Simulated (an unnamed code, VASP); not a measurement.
# Two plane-wave programs on Cu

```
Cu
1.0
    14.00000    0.00000    0.00000
     0.00000   14.40000    0.00000
     0.00000    0.00000   14.80000
Cu
1
Cartesian
  7.0000 7.2000 7.4000
```

Alike in both runs: task single point; functional HSE06; k mesh 1 × 1 × 1; occupations fermi-dirac, width 0.01 eV; collinear spin.

```csv
,VASP,unnamed code
version,VASP 6.6.1,unnamed code
potentials or method,"VASP PAW PBE potentials, release 64 (Cu)","plane waves (420 eV) with PAW, scalar-relativistic"
plane-wave cutoff (eV),520,420
valence electrons in the cell,11,19
```

|  | VASP | unnamed code | unnamed code less VASP |
| --- | --- | --- | --- |
| gap on the k mesh at the Fermi level (eV) | 1.97 | 1.96 | -0.005 |
| net moment per atom (μB) | 1.00 | 1.00 | 0.000 |
| size of the moment on the site where the two differ most (μB) | 0.31 | 1.00 | +0.692 |

Site moments also hang on the region over which each program counts them. VASP's potentials hold 11 valence electrons a cell and the unnamed code's 19, so a difference there can come from the potentials and not from the codes. The unnamed code's warnings: stability check not made, xc potential rough in thin density.

Time and hardware:

- unnamed code: 24 s of wall time on 4 threads of an Arm Neoverse V1, started by `dft run input.yaml --threads 4 --pin off --max-ram 10240MiB --backend cpu --events-out ev --progress --plain --runs-dir out`.

Each time is that of a single run on a host shared with other jobs, which can slow it. A run may also have computed things that aren't shown. The unnamed code was a development build.
